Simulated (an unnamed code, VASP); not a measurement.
VO2 in VASP and in the unnamed code

The input INCAR:

```
ALGO     = Normal         # electronic algorithm
EDIFF    = 1E-6           # SCF threshold, eV
ENCUT    = 600            # plane-wave cutoff, eV
GGA      = PS             # functional
GGA_COMPAT= F            
ISIF     = 2              # what is computed and relaxed
ISMEAR   = -1             # smearing method
ISPIN    = 2              # spin polarisation
LASPH    = T              # aspherical terms in the spheres
LCHARG   = F              # write CHGCAR
LMAXMIX  = 4              # l up to which the mixer works
LORBIT   = 11             # projections on sites
LREAL    = F              # projectors in reciprocal space
LWAVE    = F              # write WAVECAR
MAGMOM   = 0 0 0 0 -2 2   # initial moments
NBANDS   = 38             # bands
NELM     = 200            # most SCF steps
PREC     = Accurate       # precision mode
SIGMA    = 0.1098         # smearing width, eV
```

The input KPOINTS:

```
k-points
0
Gamma
  5 5 8
```

POSCAR

```
VO2
1.0
    4.5802140000      0.0000000000      0.0000000000
    0.0000000000      4.5802140000      0.0000000000
    0.0000000000      0.0000000000      2.9535410000
O V
4 2
Direct
    0.3053000000      0.3053000000      0.0000000000
    0.1947000000      0.8053000000      0.5000000000
    0.6947000000      0.6947000000      0.0000000000
    0.8053000000      0.1947000000      0.5000000000
    0.0000000000      0.0000000000      0.0000000000
    0.5000000000      0.5000000000      0.5000000000
```

Input for the unnamed code:

```yaml
crystal:
  lattice:
    - [4.580214, 0.0, 0.0]
    - [0.0, 4.580214, 0.0]
    - [0.0, 0.0, 2.953541]
  atoms:
    - { symbol: O, position: [0.3053, 0.3053, 0.0] }
    - { symbol: O, position: [0.1947, 0.8053, 0.5] }
    - { symbol: O, position: [0.6947, 0.6947, 0.0] }
    - { symbol: O, position: [0.8053, 0.1947, 0.5] }
    - { symbol: V, position: [0.0, 0.0, 0.0], spin: -2.0 }
    - { symbol: V, position: [0.5, 0.5, 0.5], spin: 2.0 }
kpoints:
  mp_grid: { grid: [5, 5, 8], shift: [0, 0, 0] }
magnetization:
  spin_polarized: true
scf:
  occupations: { method: fermi_dirac, width: 0.1098 }
  lower_state_search: "off"
  max_iter: 200
hamiltonian:
  pseudopotentials: { kind: paw }
  xc: pbesol
basis:
  ecutwfc: 420
  fft_grid_basis: typed
output:
  forces: true
  stress: true
  eigenvalues: true
  bader: true
  populations: true
  elf: true
  write_potential: true
  volumetric_format: npy
  dos:
    e_range: [-12, 8]
    de: 0.05
    projected: { site_lists: { O: [O], V: [V] } }
checkpoint:
  read: saved_state
```

Alike in both runs: task single point; functional PBEsol; k mesh 5 × 5 × 8; occupations fermi-dirac, width 0.1098 eV; collinear spin.

|  | VASP | unnamed code |
| --- | --- | --- |
| version | VASP 6.6.1 | unnamed code |
| potentials or method | VASP PAW PBE potentials, release 64 (O, V_sv) | PAW plane waves |
| plane-wave cutoff (eV) | 600 | 420 |
| valence electrons in the cell | 50 | 50 |

VASP gave:

| Quantity | Value |
| --- | --- |
| pressure (GPa) | -15.5 |
| traceless stress, the component that is largest in VASP (GPa) | -8.17 |
| rms of the force components (eV/Å) | 0.046 |
| net moment per atom (μB) | 0.00 |
| size of the moment on the site where the two differ most (μB) | 0.61 |

Task: What did the unnamed code give for the same quantities?

Result: Pressure (GPa): -15.9; traceless stress, the component that is largest in VASP (GPa): -8.43; rms of the force components (eV/Å): 0.037; net moment per atom (μB): 0.00; size of the moment on the site where the two differ most (μB): 0.50.

VASP's potentials were made for PBE, not for PBEsol. Site moments also hang on the region over which each program counts them. Atom by atom the forces differ by 0.010 eV/Å (rms over components). The functional is the same, so the differences come from potentials, cutoffs and numerics.
